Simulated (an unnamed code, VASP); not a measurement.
**ZrO2: VASP beside the unnamed code**

Contents of INCAR:

```
SYSTEM = ZrO2
PREC = Accurate ; ENCUT = 600
EDIFF = 1E-6 ; ISMEAR = -1
SIGMA = 0.01 ; LREAL = .FALSE.
LASPH = .TRUE. ; NELM = 120
ALGO = Normal ; ISIF = 2
LWAVE = .FALSE. ; LCHARG = .FALSE.
GGA = PS ; NBANDS = 33
GGA_COMPAT = .FALSE.
```

The input KPOINTS:

```
Automatic mesh
0
G
  6 6 4
  0 0 0
```

The input POSCAR:

```
ZrO2
1.0
    3.5601390000      0.0000000000      0.0000000000
    0.0000000000      3.5601390000      0.0000000000
    0.0000000000      0.0000000000      5.1770000000
Zr O
2 4
Direct
    0.0000000000      0.0000000000      0.0000000000
    0.5000000000      0.5000000000      0.5000000000
    0.0000000000      0.5000000000      0.2030000000
    0.0000000000      0.5000000000      0.7030000000
    0.5000000000      0.0000000000      0.2970000000
    0.5000000000      0.0000000000      0.7970000000
```

Input for the unnamed code:

```yaml
crystal:
  lattice:
    - [3.560139, 0.0, 0.0]
    - [0.0, 3.560139, 0.0]
    - [0.0, 0.0, 5.177]
  atoms:
    - { symbol: Zr, position: [0.0, 0.0, 0.0] }
    - { symbol: Zr, position: [0.5, 0.5, 0.5] }
    - { symbol: O, position: [0.0, 0.5, 0.203] }
    - { symbol: O, position: [0.0, 0.5, 0.703] }
    - { symbol: O, position: [0.5, 0.0, 0.297] }
    - { symbol: O, position: [0.5, 0.0, 0.797] }
kpoints:
  mp_grid: { grid: [6, 6, 4] }
  band_path:
    path:
      - [0.0, 0.0, 0.0]
      - [0.0, 0.5, 0.0]
      - [0.5, 0.5, 0.0]
      - [0.0, 0.0, 0.0]
      - [0.0, 0.0, 0.5]
      - [0.0, 0.5, 0.5]
      - [0.5, 0.5, 0.5]
      - [0.0, 0.0, 0.5]
      - [0.0, 0.5, 0.0]
    npoints: 5
scf:
  occupations: { method: fermi_dirac, width: 0.01 }
hamiltonian:
  xc: pbesol
  pseudopotentials: { kind: all_electron, lapw: { basis_error: 0.0005 } }
output:
  forces: true
  stress: true
  eigenvalues: true
```

Change from the starting cell: equal xx and yy strain of -1 %.

Alike in both runs: task single point; functional PBEsol; k mesh 6 × 6 × 4; occupations fermi-dirac, width 0.01 eV; no spin polarisation.

|  | VASP | unnamed code |
| --- | --- | --- |
| version | VASP 6.6.1 | unnamed code |
| potentials or method | VASP PAW PBE potentials, release 64 (Zr_sv, O), cutoff 600 eV | all-electron LAPW, scalar-relativistic |

The unnamed code gave:

```
gap on the k mesh at the Fermi level (eV)                     : 4.06
pressure (GPa)                                                : 3.2
traceless stress, the component that is largest in VASP (GPa) : -2.06
rms of the force components (eV/Å)                            : 0.003
```

**Question.** Which values does VASP return?

**Answer.** gap on the k mesh at the Fermi level (eV): 4.06; pressure (GPa): 3.5; traceless stress, the component that is largest in VASP (GPa): -2.17; rms of the force components (eV/Å): 0.017.

VASP's potentials were made for PBE, not for PBEsol. Atom by atom the forces differ by 0.014 eV/Å (rms over components). The unnamed code ran all-electron here, and VASP with PAW potentials.

Cost of the runs:

|  | VASP | unnamed code |
| --- | --- | --- |
| wall time | not given | 17 s |
| run on | 1 core | 2 threads |
| processor | Intel Xeon 8259CL | Intel Xeon 6975P-C (Granite Rapids) |
| launch command | `mpirun -np 1 vasp_std > vasp.out` | `dft run input.yaml --threads 2 --pin off --max-ram 8192MiB --backend cpu --events-out ev --progress --plain --runs-dir out` |

Each run was timed once on a shared host, so it is rough. A time includes anything else that the run computed. The unnamed code was a development build.
